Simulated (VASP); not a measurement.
# Al16N15 (a cell with a defect) in VASP: notebook

Runs on Al16N15 (a cell with a defect). Level: PBE. Tasks: single point.

Everything below comes from runs of VASP 6.6.1. Logs are shortened: lines on timing, memory, paths and dates and some standing lists are left out, and cuts for length are marked.

### Step 1. The cell of the first run

The cell holds a defect, 31 atoms: a = 6.260 Å, b = 6.260 Å, c = 10.036 Å, α = 90.00°, β = 90.00°, γ = 120.00°.

### Step 2. Single point, PBE

Input file INCAR:

```
SYSTEM = Al16N15
ALGO = Normal ; EDIFF = 1E-6
ENCUT = 520 ; GGA = PE
GGA_COMPAT = .False. ; ISIF = 2
ISMEAR = -1 ; LASPH = .True.
LCHARG = .False. ; LREAL = Auto
LWAVE = .False. ; NBANDS = 82
NELECT = 120.0 ; NELM = 120
PREC = Accurate ; SIGMA = 0.01
```

Input file KPOINTS:

```
k-points
0
Gamma
  1 1 1
  0 0 0
```

Input file POSCAR:

```
Al16N15
1.0
    6.2604124000      0.0000000600      0.0000000000
   -3.1302062500      5.4216761500      0.0000000000
    0.0000000000      0.0000000000     10.0361163400
Al N
16 15
Direct
    0.3379892577      0.1683643498      0.1858907307
    0.1837377155      0.3731443806      0.5037488435
    0.3379885642      0.1679843935      0.7579310305
    0.1719367541      0.3463257372      0.9968066990
    0.3307063588      0.6787620430      0.2438942433
    0.1050702195      0.7931655958      0.5113810787
    0.3388603792      0.6748896242      0.7507159886
    0.1562034938      0.8255306785      0.9936633517
    0.8432589615      0.1630032715      0.2435861560
    0.7007546426      0.3069404944      0.5200892281
    0.8467609224      0.1557416795      0.7539139388
    0.6814457281      0.3292090692      0.9916084731
    0.8139307170      0.6508695565      0.2334122006
    0.6491669026      0.8211735334      0.5036326632
    0.8197888053      0.6583463955      0.7542552063
    0.6658756364      0.8332406501      0.9971820434
    0.7208131706      0.5791432151      0.4494324146
    0.1776322027      0.3452845462      0.1928990193
    0.3371305202      0.1684918012      0.9582244440
    0.1872534722      0.3424448339      0.6900494938
    0.3203974523      0.7076531085      0.4404499560
    0.1512229492      0.8314449012      0.1894813627
    0.3329607509      0.6747439129      0.9389647032
    0.1526672606      0.8371176856      0.6960679573
    0.8701436373      0.1515638199      0.4429171454
    0.6738718920      0.3217899615      0.1836415539
    0.8482325880      0.1637137528      0.9409965648
    0.6709965379      0.3145090029      0.7053583040
    0.6612834351      0.8316809849      0.1918299803
    0.8256295380      0.6595467622      0.9427715542
    0.6649538194      0.8306034583      0.6922352995
```

Potentials or basis: VASP PAW PBE potentials, release 64 (Al, N).

Started as:

```console
$ cat potpaw_PBE.64/Al/POTCAR potpaw_PBE.64/N/POTCAR > POTCAR
$ mpirun -np 1 vasp_gam > vasp.out
```

OUTCAR:

```text
SYSTEM = Al16N15
   EDIFF = 1E-6
   ENCUT = 520
   GGA = PE
   ISIF = 2
   ISMEAR = -1
   LASPH = .True.
   LREAL = Auto
   NELECT = 120.0
   NELM = 120
   PREC = Accurate

 ion  position               nearest neighbor table
   1  0.338  0.168  0.186-  26 1.82  22 1.83  18 1.83  19 2.28   4 2.66   8 2.68  12 2.70  13 3.04
                             5 3.10   9 3.13   9 3.23   5 3.27  13 3.30
   2  0.184  0.373  0.504-  25 1.85  20 1.88  21 1.93  10 2.84  14 2.86   6 2.91   7 2.97   5 3.09
                            11 3.12   9 3.21   3 3.21
   3  0.338  0.168  0.758-  28 1.89  20 1.89  24 1.90  19 2.01  12 3.00   8 3.01  11 3.04   4 3.04
                            15 3.04   7 3.09  10 3.10   7 3.17   2 3.21   6 3.21  15 3.22  11 3.22
   4  0.172  0.346  0.997-  27 1.85  23 1.87  19 1.90  18 1.97   1 2.66  11 3.01  12 3.02   3 3.04
                             7 3.05   8 3.05   9 3.05   5 3.07  16 3.07  16 3.19   8 3.21  12 3.25
   5  0.331  0.679  0.244-  29 1.87  18 1.88  22 1.88  21 1.98   8 3.06   4 3.07  16 3.07   2 3.09
                             1 3.10  13 3.12   9 3.12  14 3.13   9 3.14  13 3.15   1 3.27   6 3.28
   6  0.105  0.793  0.511-  21 1.83  24 1.88  17 2.18  10 2.82  15 2.89   2 2.91  14 2.95   7 3.09
                            13 3.21   3 3.21   5 3.28  14 3.32
   7  0.339  0.675  0.751-  31 1.86  23 1.89  20 1.90  24 1.97   2 2.97  14 3.00   8 3.04  16 3.04
                             4 3.05  15 3.06   6 3.09   3 3.09  11 3.10  11 3.17   3 3.17  15 3.20
   8  0.156  0.826  0.994-  23 1.86  30 1.86  19 1.89  22 1.97   1 2.68   3 3.01  15 3.02   7 3.04
                            13 3.04  12 3.04   4 3.05   5 3.06  16 3.09  16 3.17   4 3.21  12 3.22
   9  0.843  0.163  0.244-  29 1.87  26 1.88  18 1.89  25 2.01  16 3.05   4 3.05  12 3.09  13 3.12
                             5 3.12   1 3.13   5 3.14  13 3.15  10 3.18  14 3.20   2 3.21   1 3.23
  10  0.701  0.307  0.520-  17 1.79  28 1.87  25 1.92   6 2.82   2 2.84  11 2.85  14 2.90  15 3.05
                             3 3.10   9 3.18
  11  0.847  0.156  0.754-  31 1.87  27 1.88  28 1.88  20 1.96  10 2.85  16 3.01  12 3.01   4 3.01
                            15 3.03   3 3.04   7 3.10  14 3.10   2 3.12   7 3.17   3 3.22  15 3.23
  12  0.681  0.329  0.992-  30 1.86  27 1.87  19 1.90  26 1.93   1 2.70  15 2.98  13 2.99   3 3.00
                            11 3.01   4 3.02   8 3.04  16 3.06   9 3.09  16 3.21   8 3.22   4 3.25
  13  0.814  0.651  0.233-  29 1.86  26 1.86  22 1.88  17 2.23  16 2.97  12 2.99   1 3.04   8 3.04
                             5 3.12   9 3.12   9 3.15   5 3.15   6 3.21  14 3.26   1 3.30
  14  0.649  0.821  0.504-  17 1.86  31 1.89  21 1.92  25 1.92   2 2.86  10 2.90   6 2.95   7 3.00
                            15 3.10  11 3.10   5 3.13   9 3.20  13 3.26   6 3.32
  15  0.820  0.658  0.754-  31 1.88  30 1.89  24 1.90  28 1.93   6 2.89  12 2.98   8 3.02  16 3.02
                            11 3.03   3 3.04  10 3.05   7 3.06  14 3.10   7 3.20   3 3.22  11 3.23
  16  0.666  0.833  0.997-  27 1.88  30 1.89  23 1.90  29 1.95  13 2.97  11 3.01  15 3.02   7 3.04
                             9 3.05  12 3.06   4 3.07   5 3.07   8 3.09   8 3.17   4 3.19  12 3.21
  17  0.721  0.579  0.449-  10 1.79  14 1.86   6 2.18  13 2.23
  18  0.178  0.345  0.193-   1 1.83   5 1.88   9 1.89   4 1.97
  19  0.337  0.168  0.958-   8 1.89  12 1.90   4 1.90   3 2.01   1 2.28
  20  0.187  0.342  0.690-   2 1.88   3 1.89   7 1.90  11 1.96
  21  0.320  0.708  0.440-   6 1.83  14 1.92   2 1.93   5 1.98
  22  0.151  0.831  0.189-   1 1.83  13 1.88   5 1.88   8 1.97
  23  0.333  0.675  0.939-   8 1.86   4 1.87   7 1.89  16 1.90
  24  0.153  0.837  0.696-   6 1.88  15 1.90   3 1.90   7 1.97
  25  0.870  0.152  0.443-   2 1.85  14 1.92  10 1.92   9 2.01
  26  0.674  0.322  0.184-   1 1.82  13 1.86   9 1.88  12 1.93
  27  0.848  0.164  0.941-   4 1.85  12 1.87  11 1.88  16 1.88
  28  0.671  0.315  0.705-  10 1.87  11 1.88   3 1.89  15 1.93
  29  0.661  0.832  0.192-  13 1.86   5 1.87   9 1.87  16 1.95
  30  0.826  0.660  0.943-  12 1.86   8 1.86  16 1.89  15 1.89
  31  0.665  0.831  0.692-   7 1.86  11 1.87  15 1.88  14 1.89

  LATTYP: Found a hexagonal cell.
 ALAT       =     6.2604124000
 C/A-ratio  =     1.6031078624

  Lattice vectors:

 A1 = (   6.2604124000,   0.0000000600,   0.0000000000)
 A2 = (  -3.1302062500,   5.4216761500,   0.0000000000)
 A3 = (   0.0000000000,   0.0000000000,  10.0361163400)

Analysis of symmetry for initial positions (statically):
=====================================================================
 Subroutine PRICEL returns:
 Original cell was already a primitive cell.

 Routine SETGRP: Setting up the symmetry group for a
 hexagonal supercell.

 Subroutine GETGRP returns: Found  1 space group operations
 (whereof  1 operations were pure point group operations)
 out of a pool of 24 trial point group operations.

The static configuration has the point symmetry C_1 .

Analysis of symmetry for dynamics (positions and initial velocities):
=====================================================================
 Subroutine PRICEL returns:
 Original cell was already a primitive cell.

 Routine SETGRP: Setting up the symmetry group for a
 hexagonal supercell.

 Subroutine GETGRP returns: Found  1 space group operations
 (whereof  1 operations were pure point group operations)
 out of a pool of 24 trial point group operations.

The dynamic configuration has the point symmetry C_1 .

 Subroutine INISYM returns: Found  1 space group operations
 (whereof  1 operations are pure point group operations),
 and found     1 'primitive' translations

----------------------------------------------------------------------------------------

                                     Primitive cell

  volume of cell :     340.6451

  direct lattice vectors                    reciprocal lattice vectors
     6.260412400  0.000000060  0.000000000     0.159733885  0.092222403  0.000000000
    -3.130206250  5.421676150  0.000000000    -0.000000002  0.184444804  0.000000000
     0.000000000  0.000000000 10.036116340     0.000000000  0.000000000  0.099640136

  length of vectors
     6.260412400  6.260412402 10.036116340     0.184444804  0.184444804  0.099640136

  position of ions in fractional coordinates (direct lattice)
[... 13 lines left out ...]
                 2           2
                 3           3
                 4           4
                 5           5
                 6           6
[... 23 lines left out ...]
                30          30
                31          31

----------------------------------------------------------------------------------------

 KPOINTS: k-points

Automatic generation of k-mesh.
 Grid dimensions read from file:
 generate k-points for:    1    1    1

 Generating k-lattice:

  Cartesian coordinates                     Fractional coordinates (reciprocal lattice)
     0.159733885  0.092222403  0.000000000     1.000000000  0.000000000  0.000000000
    -0.000000002  0.184444804  0.000000000     0.000000000  1.000000000  0.000000000
     0.000000000  0.000000000  0.099640136     0.000000000  0.000000000  1.000000000

  Length of vectors
     0.184444804  0.184444804  0.099640136

  Shift w.r.t. Gamma in fractional coordinates (k-lattice)
     0.000000000  0.000000000  0.000000000

 Subroutine IBZKPT returns following result:
 ===========================================

 Found      1 irreducible k-points:

 Following reciprocal coordinates:
            Coordinates               Weight
  0.000000  0.000000  0.000000      1.000000
   k-points           NKPTS =      1   k-points in BZ     NKDIM =      1   number of bands    NBANDS=     82
   number of dos      NEDOS =    301   number of ions     NIONS =     31
   total plane-waves  NPLWV = 184320
   dimension x,y,z NGX =    48 NGY =   48 NGZ =   80
   dimension x,y,z NGXF=    96 NGYF=   96 NGZF=  160
   ions per type =              16  15
   NGX,Y,Z   is equivalent  to a cutoff of  12.75, 12.75, 13.25 a.u.
   NGXF,Y,Z  is equivalent  to a cutoff of  25.49, 25.49, 26.50 a.u.
 SYSTEM =  Al16N15
   PREC   = accura    normal or accurate (medium, high low for compatibility)
   ISTART =      0    job   : 0-new  1-cont  2-samecut
   ICHARG =      2    charge: 1-file 2-atom 10-const
   ISPIN  =      1    spin polarized calculation?
   LNONCOLLINEAR =      F non collinear calculations
   LSORBIT =      F    spin-orbit coupling
   LASPH  =      T    aspherical Exc in radial PAW
   ENCUT  =  520.0 eV  38.22 Ry    6.18 a.u.  11.64 11.64 18.66*2*pi/ulx,y,z
   NELM   =    120;   NELMIN=  2; NELMDL= -5     # of ELM steps
   EDIFF  = 0.1E-05   stopping-criterion for ELM
   LREAL  =      T    real-space projection
   EDIFFG = 0.1E-04   stopping-criterion for IOM
   NSW    =      0    number of steps for IOM
   IBRION =     -1    ionic relax: 0-MD 1-quasi-New 2-CG
   NFREE  =      0    steps in history (QN), initial steepest desc. (CG)
   ISIF   =      2    stress and relaxation
   ISYM   =      2    0-nonsym 1-usesym 2-fastsym
   POTIM  = 0.5000    time-step for ionic-motion
   TEBEG  =    0.0;   TEEND  =   0.0 temperature during run
   PSTRESS=    0.0 pullay stress
   NELECT =     120.0000    total number of electrons
   NUPDOWN=      -1.0000    fix difference up-down
   EMIN   =  10.00;   EMAX   =-10.00  energy-range for DOS
   EFERMI =   0.00;   METHOD = LEGACY
   ISMEAR =    -1;   SIGMA  =   0.01  broadening in eV -4-tet -1-fermi 0-gaus
   EFERMI_NEDOS =   21; number of points for ismear=-14 and -15
   IALGO  =     38    algorithm
   IMIX   =      4    mixing-type and parameters
     AMIX     =   0.40;   BMIX     =  1.00
     AMIX_MAG =   1.60;   BMIX_MAG =  1.00
  volume/ion in A,a.u.               =      10.99        74.15
  Fermi-wavevector in a.u.,A,eV,Ry     =   1.156204  2.184909 18.188376  1.336808
  Thomas-Fermi vector in A             =   2.292826
   LORBIT       =      0    0 simple, 1 ext, 2 COOP (PROOUT), +10 PAW based schemes
   GGA     = PE    functional components
   LHFCALC =     F    Hartree Fock is set to
   AEXX    =    0.0000 exact exchange contribution
   IVDW    =     0    specifies the selected vdW correction
   LEPSILON=     F    determine dielectric tensor
   LRPA    =     F    only Hartree local field effects (RPA)
 non-spin polarized calculation
  energy-cutoff  :      520.00
  volume of cell :      340.65
 maximum number of plane-waves:      4582
 NGX is ok and might be reduce to    48

 number of electron     119.9999998 magnetization

 Free energy of the ion-electron system (eV)
  ---------------------------------------------------
  ext. energy  EPLUGINS =         0.00000000
  ---------------------------------------------------
  free energy    TOTEN  =      -236.92944494 eV

  energy without entropy =     -236.92944494  energy(sigma->0) =     -236.92944494

 E-fermi :   6.1543     XC(G=0): -10.5148

 val. band max:        5.9537436763   @ k =   0.0000   0.0000   0.0000
 cond. band min:       6.3549027559   @ k =   0.0000   0.0000   0.0000
 fundamental gap:      0.4011590797
 Fermi energy:         6.1543231146

 k-point     1 :       0.0000    0.0000    0.0000
  band No.  band energies     occupation
      1      -9.0990      2.00000
      2      -8.3332      2.00000
      3      -8.1603      2.00000
      4      -7.5953      2.00000
      5      -7.3449      2.00000
      6      -7.1058      2.00000
[... 64 lines left out ...]
     71      11.7586      0.00000
     72      11.9218      0.00000
 [bands above 72 left out]

------------------------ aborting loop because EDIFF is reached ----------------------------------------

  FORCE on cell =-STRESS in cart. coord.  units (eV):
  Direction    XX          YY          ZZ          XY          YZ          ZX
  --------------------------------------------------------------------------------------
  -------------------------------------------------------------------------------------
  Total      -16.4584282    -13.8316058    -43.8944584     -1.5460824     -0.3145447      0.9456894
  in kB      -77.4099405    -65.0550448   -206.4515140     -7.2717849     -1.4794173      4.4479191
  external PRESSURE =    -116.3054998 kB  Pullay stress =       0.0000000 kB

 VOLUME and BASIS-vectors are now :
 -----------------------------------------------------------------------------
  energy-cutoff  :      520.00
  volume of cell :      340.65
      direct lattice vectors                 reciprocal lattice vectors
     6.260412400  0.000000060  0.000000000     0.159733885  0.092222403  0.000000000
    -3.130206250  5.421676150  0.000000000    -0.000000002  0.184444804  0.000000000
     0.000000000  0.000000000 10.036116340     0.000000000  0.000000000  0.099640136

 POSITION                                       TOTAL-FORCE (eV/Angst)
 -----------------------------------------------------------------------------------
      1.58894      0.91282      1.86562        -0.028251     -0.058108     -0.094632
     -0.01774      2.02307      5.05568        -0.402171      0.007993      0.083741
      1.59012      0.91076      7.60668        -0.019680     -0.126361      0.005867
     -0.00768      1.87767     10.00407         0.002136      0.003974      0.006214
     -0.05431      3.68003      2.44775        -0.004585     -0.008188      0.032409
     -1.82499      4.30029      5.13228        -0.321459     -0.639814     -0.172194
[... 23 lines left out ...]
      3.10426      3.57585      9.46176        -0.025366     -0.039800     -0.080658
      1.56292      4.50326      6.94735        -0.065416      0.009152      0.008197
 -----------------------------------------------------------------------------------
    total drift:                               -0.011324     -0.012867      0.016310

  FREE ENERGIE OF THE ION-ELECTRON SYSTEM (eV)
  ---------------------------------------------------
  free  energy   TOTEN  =      -236.9294449438 eV

  energy  without entropy=     -236.9294449421  energy(sigma->0) =     -236.92944494
```

It took 90 s on 1 thread of Intel Xeon 8481C, shared host; peak memory 0.39 GiB.

Results:

```
Free energy   : -236.9294 eV
Largest force : 2.153 eV/Å
```

Forces on the atoms (eV/Å):
```
Al  -0.028 -0.058 -0.095
Al  -0.402  0.008  0.084
Al  -0.020 -0.126  0.006
Al   0.002  0.004  0.006
Al  -0.005 -0.008  0.032
Al  -0.321 -0.640 -0.172
Al  -0.031  0.074  0.016
Al  -0.071 -0.079  0.070
Al  -0.006 -0.021 -0.024
Al  -0.129 -0.057 -0.008
Al  -0.077 -0.045  0.035
Al  -0.015  0.022  0.034
Al  -0.079 -0.123  0.638
Al  -0.093  0.140  0.078
Al  -0.087  0.024  0.015
Al   0.034 -0.025  0.025
N    1.627  1.224 -0.700
N    0.015 -0.016  0.059
N   -0.023 -0.045  0.013
N    0.037  0.002 -0.052
N    0.222  0.009  0.067
N   -0.098 -0.101  0.160
N   -0.037 -0.010  0.044
N   -0.052  0.002 -0.171
N   -0.138  0.010 -0.047
N   -0.003 -0.036  0.030
N    0.001  0.020  0.016
N   -0.119 -0.083 -0.124
N   -0.014 -0.035  0.035
N   -0.025 -0.040 -0.081
N   -0.065  0.009  0.008
```

Levels at points of the mesh, in eV from the Fermi level:
```
           k point  band 57  band 58  band 59  band 60  band 61  band 62  band 63  band 64
(0.00, 0.00, 0.00)    -0.62    -0.32    -0.31    -0.20     0.20     3.14     4.06     4.42
```

Caveat: the k points lie up to 1.16 Å⁻¹ apart, too coarse for converged energies, forces and pressures; the cell carries a net charge on a neutralising background, which shifts energy and pressure; the cell is charged against a uniform background, so pressure and absolute levels hang on convention.

### Step 3. Single point, PBE

Input file INCAR:

```
ALGO = Normal
EDIFF = 1E-6
ENCUT = 520
GGA = PE
GGA_COMPAT = F
ISIF = 2
ISMEAR = -1
LASPH = T
LCHARG = F
LREAL = Auto
LWAVE = F
NBANDS = 82
NELECT = 120.0
NELM = 120
PREC = Accurate
SIGMA = 0.01
```

Input file KPOINTS:

```
k-points
0
Gamma
  1 1 1
```

Input file POSCAR:

```
Al16N15
1.0
    6.2604124000      0.0000000600      0.0000000000
   -3.1302062500      5.4216761500      0.0000000000
    0.0000000000      0.0000000000     10.0361163400
Al N
16 15
Direct
    0.3471999689      0.1840089580      0.2260111305
    0.1886301914      0.3583958051      0.5040374014
    0.3397264907      0.1770435845      0.7566168768
    0.1662353172      0.3349506573      0.9970051822
    0.3215053845      0.6694256315      0.2443619541
    0.2049322757      0.8944457126      0.5115165893
    0.3264060330      0.6626024648      0.7507669047
    0.1674323701      0.8376415087      0.9935796539
    0.8389870353      0.1583617180      0.2433828901
    0.7011780753      0.3045067452      0.5215808409
    0.8461350420      0.1539979383      0.7545422695
    0.6710088899      0.3184037394      0.9905883574
    0.8264777677      0.6581846373      0.1938611445
    0.6318877960      0.8212120826      0.5033342409
    0.8284017814      0.6598302538      0.7567357474
    0.6548063684      0.8274326678      0.9966499651
    0.4422796864      0.3056687503      0.4476810399
    0.1693944967      0.3406121905      0.1905149298
    0.3374164107      0.1702785180      0.9467444057
    0.1727081765      0.3364118290      0.6930249475
    0.2953070873      0.6844741146      0.4400837785
    0.1628875703      0.8442614172      0.1907227791
    0.3256321804      0.6680066976      0.9391387745
    0.1590676495      0.8446887759      0.6952745229
    0.8579722231      0.1360724854      0.4425976991
    0.6773397179      0.3239575568      0.1823155430
    0.8371068561      0.1515676937      0.9412721694
    0.6835061120      0.3257249069      0.7067457929
    0.6551827534      0.8235049157      0.1938413161
    0.8274346065      0.6598507272      0.9531121079
    0.6585607465      0.8158890052      0.6891031118
```

Potentials or basis: VASP PAW PBE potentials, release 64 (Al, N).

Started as:

```console
$ cat potpaw_PBE.64/Al/POTCAR potpaw_PBE.64/N/POTCAR > POTCAR
$ mpirun -np 1 vasp_gam > vasp.out
```

Wall time 74 s (1 thread of Intel Xeon 8481C, shared host); peak memory 0.4 GiB.

Results (log left out):

| Property | Result |
| --- | --- |
| Free energy | -236.5096 eV |
| Largest force | 2.077 eV/Å |

Forces in eV/Å, atoms in the order of the input:
```
Al   0.065  0.222  0.825
Al  -0.114 -0.117  0.066
Al   0.015  0.123 -0.082
Al   0.054 -0.031  0.036
Al   0.008  0.004  0.019
Al   0.424  0.675 -0.168
Al  -0.043  0.005  0.007
Al   0.046  0.173  0.110
Al   0.022  0.007 -0.021
Al  -0.107  0.022 -0.036
Al  -0.030  0.046  0.002
Al  -0.023 -0.003  0.048
Al   0.090  0.070 -0.258
Al  -0.164  0.204  0.002
Al   0.065  0.099  0.017
Al  -0.022  0.001  0.042
N   -0.398 -1.943 -0.617
N   -0.002  0.011 -0.034
N    0.024  0.066 -0.232
N   -0.081  0.023  0.039
N    0.048 -0.137  0.061
N    0.049  0.179  0.156
N   -0.033  0.014  0.033
N    0.055  0.198 -0.103
N   -0.126 -0.103 -0.014
N    0.067  0.072 -0.052
N   -0.011 -0.033  0.012
N    0.041  0.141 -0.031
N    0.018 -0.023  0.055
N    0.063  0.081  0.137
N   -0.001 -0.046 -0.019
```

Levels at points of the mesh, in eV from the Fermi level:
```
           k point  band 58  band 59  band 60  band 61  band 62  band 63
(0.00, 0.00, 0.00)    -0.36    -0.36    -0.15     0.15     3.11     3.85
```

Caveat: the k points lie up to 1.16 Å⁻¹ apart, too coarse for converged energies, forces and pressures; the cell carries a net charge on a neutralising background, which shifts energy and pressure; the cell is charged against a uniform background, so pressure and absolute levels hang on convention.
